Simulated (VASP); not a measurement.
Here is a VASP 6.6.1 calculation.

INCAR

```
SYSTEM = Sn3C2
ALGO = Normal
EDIFF = 1E-6
ENCUT = 600
GGA = PE
GGA_COMPAT = .False.
ISIF = 2
ISMEAR = 0
LASPH = .True.
LCHARG = .False.
LREAL = .False.
LWAVE = .False.
NBANDS = 33
NELM = 120
PREC = Accurate
SIGMA = 0.2
```

KPOINTS

```
k-points
0
Gamma
  4 4 3
  0 0 0
```

POSCAR

```
Sn3C2
1.0
    4.5170491078      0.0000000000      0.0000000000
    0.0000000000      4.5170491078      0.0000000000
    0.0000000000      0.0000000000      5.4528691869
Sn C
3 2
Direct
    0.5000000000      0.0000000000      0.9990685601
    0.0000000000      0.5000000000      0.9990685601
    0.0000000000      0.0000000000      0.4614175710
    0.0000000000      0.0000000000      0.8607735245
    0.5000000000      0.5000000000     -0.0503282958
```

Potentials or basis: VASP PAW PBE potentials, release 64 (Sn_d, C).

Command:

```sh
$ cat potpaw_PBE.64/Sn_d/POTCAR potpaw_PBE.64/C/POTCAR > POTCAR
$ mpirun -np 1 vasp_std > vasp.out
```

Estimate the pressure.

0.3 GPa.

What does it give for the largest force?

0.030 eV/Å.

Estimate the band gap on the k mesh.

zero (bands 25 and 26 overlap by 1.04 eV).

Forces in eV/Å, atoms in the order of the input:
```
Sn   0.000  0.000  0.013
Sn   0.000  0.000  0.013
Sn   0.000  0.000 -0.019
C    0.000  0.000  0.022
C    0.000  0.000 -0.030
```

Caveat: the k points lie up to 0.38 Å⁻¹ apart, too coarse for converged energies and pressures of a metal; spin-orbit coupling is left out, which moves the levels of the heavy elements.

Timing: the PBE single point behind this (5 atoms in its input) took 56 s on one MPI rank of Intel Xeon 8481C. The host was shared with other jobs.
